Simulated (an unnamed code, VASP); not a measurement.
# SiAs3 in VASP and in the unnamed code

```xyz
8
Lattice="8.1266 0.0000 0.0000 -4.0633 7.0379 0.0000 0.0000 0.0000 4.3794" Properties=species:S:1:pos:R:3 pbc="T T T"
Si    0.0000    4.6919    1.0949
Si    4.0633    2.3460    3.2846
As    4.0633    3.7739    1.0949
As   -1.2366    5.4059    3.2846
As    2.8267    1.6320    1.0949
As    0.0000    3.2640    3.2846
As    5.2999    1.6320    1.0949
As    1.2366    5.4059    3.2846
```

Alike in both runs: functional PBE; k mesh 6 × 6 × 8; occupations gaussian, width 0.1 eV; no spin polarisation.

The unnamed code relaxed the structure, and its values are those at the end. VASP's run is a single point on that final structure, the one shown.

```csv
,VASP,unnamed code
version,VASP 6.6.1,unnamed code
potentials or method,"VASP PAW PBE potentials, release 64 (Si, As)","scalar-relativistic, plane waves, PAW"
plane-wave cutoff (eV),520,420
valence electrons in the cell,38,98
```

```csv
,VASP,unnamed code,unnamed code less VASP
gap on the k mesh at the Fermi level (eV),none,none,-
pressure (GPa),0.2,0.0,-0.20
rms of the force components (eV/Å),0.049,0.002,-0.0468
```

A gap of «none» marks a metal or a gap that the smearing closes. The functional is the same, so the differences come from potentials, cutoffs and numerics. VASP's potentials hold 38 valence electrons a cell and the unnamed code's 98, so a difference there can come from the potentials and not from the codes.

Time and hardware:

|  | VASP | unnamed code |
| --- | --- | --- |
| wall time | not given | 224 s |
| run on | 1 core | 1 thread |
| processor | virtual AMD Turin | Arm Neoverse V1 |
| launch command | `mpirun -np 1 vasp_std > vasp.out` | `dft run input.yaml --threads 1 --pin off --max-ram 2560MiB --backend cpu --events-out ev --progress --plain --runs-dir out` |

Each run was timed once on a host shared with other jobs, which can slow it. The unnamed code's time covers its whole relaxation, of 7 steps. The unnamed code was a development build.
